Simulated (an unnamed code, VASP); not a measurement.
**ZnSn2N2: VASP beside the unnamed code**

```
CELL_PARAMETERS angstrom
2.62894 1.51782 4.15465
-2.62894 1.51782 4.15465
0.00000 -3.03564 4.15465
ATOMIC_POSITIONS crystal
Zn 0.00000 0.00000 0.00000
Sn 0.68047 0.68047 0.68047
Sn 0.31953 0.31953 0.31953
N 0.81361 0.81361 0.81361
N 0.18639 0.18639 0.18639
```

Alike in both runs: task relaxation of cell and atoms; functional PBE; k mesh 6 × 6 × 6; occupations gaussian, width 0.1 eV; no spin polarisation.

|  | VASP | unnamed code |
| --- | --- | --- |
| version | VASP 6.6.1 | unnamed code |
| potentials or method | VASP PAW PBE potentials, release 64 (Zn, Sn_d, N), cutoff 600 eV | scalar-relativistic, plane waves, PAW |
| valence electrons in the cell | 50 | 50 |

|  | VASP | unnamed code | unnamed code less VASP |
| --- | --- | --- | --- |
| gap on the k mesh at the Fermi level, each at its own relaxed structure (eV) | 0.09 | 0.56 | +0.464 |
| relaxed volume (Å³/atom) | 26.08 | 19.33 | -6.749 |
| relaxed cell length with the largest relative difference (Å) | 5.223 | 6.238 | +1.0142 |

One of these differences is far larger than is usual between the two programs; its cause wasn't traced.

Noted on VASP's run: the volume moved by over 15 %.

Cost of the runs:

- unnamed code: 170 s of wall time on 1 thread of an Arm Neoverse V1, started by `dft run input.yaml --threads 1 --pin off --max-ram 2560MiB --backend cpu --events-out ev --progress --plain --runs-dir out`.

Each time is that of a single run on a shared host, so it is rough. The unnamed code's time covers its whole relaxation, of 20 steps. The unnamed code was a development build.
